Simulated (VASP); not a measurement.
Input of a VASP 6.6.1 run:

File INCAR:

```
SYSTEM = K
PREC = Accurate ; ENCUT = 520
EDIFF = 1E-7 ; ISMEAR = 0
SIGMA = 0.15 ; LREAL = .FALSE.
LASPH = .TRUE. ; NELM = 80
ALGO = Fast ; ISIF = 2
LWAVE = .FALSE. ; LCHARG = .FALSE.
GGA = PS ; NBANDS = 16
```

KPOINTS

```
regular mesh
0
G
  12 12 8
  0 0 0
```

Contents of POSCAR:

```
K
1.0
    2.3617255757     -3.9210388628      0.0000000000
    2.3617255757      3.9210388628      0.0000000000
    0.0000000000      0.0000000000      8.3242694326
K
2
Direct
    0.8206130200      0.1793869800      0.2500000000
    0.1793869800      0.8206130200      0.7500000000
```

Potentials or basis: VASP PAW PBE potentials, release 64 (K_sv).

Launch:

```console
$ cat potpaw_PBE.64/K_sv/POTCAR > POTCAR
$ mpirun -np 1 vasp_std > vasp.out
```

Question: Estimate the band gap on the k mesh.

Answer: Zero (bands 9 and 10 overlap by 2.74 eV).

Question: What does it give for the pressure?

Answer: -0.2 GPa.

Stress tensor (GPa, compression positive):
```
-0.11  0.00  0.00
 0.00 -0.03  0.00
 0.00  0.00 -0.59
```

Caveat: the PAW data sets were made with another functional, which shifts forces and pressure a little.

The PBEsol single point behind this (2 atoms in its input) took 10 min of wall time on one MPI rank of Intel Xeon 8481C. The host was shared with other jobs.
